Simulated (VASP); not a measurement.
AlSi16 (a cell with a defect), 17 atoms in the cell. The cell holds a defect, 17 atoms: a = 7.679 Å, b = 7.679 Å, c = 7.679 Å, α = 60.00°, β = 60.00°, γ = 60.00°. 

| Item | Value |
| --- | --- |
| Program | VASP 6.6.1 |
| Task | relaxation of the atoms |
| Functional | PBEsol |
| Potentials or basis | VASP PAW PBE potentials, release 64 (Si, Al) |
| Cutoff | 520 eV |
| k mesh | 2 × 2 × 2 |
| Occupations | fermi-dirac, width 0.02 eV |
| Spin | collinear spin |
| Starting moments | [0.0, 0.0, 0.0, 0.0, 0.0, 0.0, 0.0, 0.0, 0.0, 0.0, 0.0, 0.0, 0.0, 0.0, 0.0, 0.0, 1.0] μB |
| Dipole correction | no |
| Further INCAR settings | LREAL = Auto; ALGO = Normal; EDIFF = 1e-06; IBRION = 2; EDIFFG = -0.08; NSW = 45 |

Potentials or basis: VASP PAW PBE potentials, release 64 (Si, Al).

Run with:

```bash
$ cat potpaw_PBE.64/Si/POTCAR potpaw_PBE.64/Al/POTCAR > POTCAR
$ mpirun -np 4 vasp_std > vasp.out
```

Hardware: 4 MPI ranks on Intel(R) Xeon(R) Platinum 8488C (Sapphire Rapids), on a shared host.

Question: Estimate the wall time of this run.

Answer: Run time: 7 min on 4 MPI ranks on Intel(R) Xeon(R) Platinum 8488C (Sapphire Rapids), on a shared host, peak memory 0.46 GiB a rank. Counts: scf iterations 43, k points 8, ion steps 6.
